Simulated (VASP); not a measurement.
A run of VASP 6.6.1:

The input POSCAR:

```
Sn
1.0
   -1.7967215098      1.7967215098      1.8912857998
    1.7967215098     -1.7967215098      1.8912857998
    1.7967215098      1.7967215098     -1.8912857998
Sn
1
Direct
    0.0000000000      0.0000000000      0.0000000000
```

Contents of INCAR.step1:

```
ALGO = Normal
EDIFF = 1E-5
ENCUT = 550
GGA = PE
GGA_COMPAT = False
ISMEAR = 0
LASPH = True
LCHARG = False
LREAL = False
LWAVE = True
NBANDS = 13
NELM = 120
PREC = Accurate
SIGMA = 0.15
```

File INCAR.step2:

```
ALGO = Normal
EDIFF = 1E-6
ENCUT = 550
GGA_COMPAT = False
ISIF = 2
ISMEAR = 0
ISTART = 1
LASPH = True
LCHARG = False
LMIXTAU = True
LREAL = False
LWAVE = False
METAGGA = R2SCAN
NBANDS = 13
NELM = 120
PREC = Accurate
SIGMA = 0.15
```

The input KPOINTS:

```
k-points
0
Gamma
  22 22 22
```

Potentials or basis: VASP PAW PBE potentials, release 64 (Sn_d).

Run with:

```console
$ cat potpaw_PBE.64/Sn_d/POTCAR > POTCAR
$ cp INCAR.step1 INCAR
$ mpirun -np 1 vasp_std > vasp.out
$ cp INCAR.step2 INCAR
$ mpirun -np 1 vasp_std > vasp.out
```

Hardware: 1 thread of Oxide Virtual Turin-like Processor, with other jobs on the host.

Q: How long does it take, and how much memory?

A: It took 22 min on 1 thread of Oxide Virtual Turin-like Processor, with other jobs on the host, peak memory 0.33 GiB. Counts: k points 834.
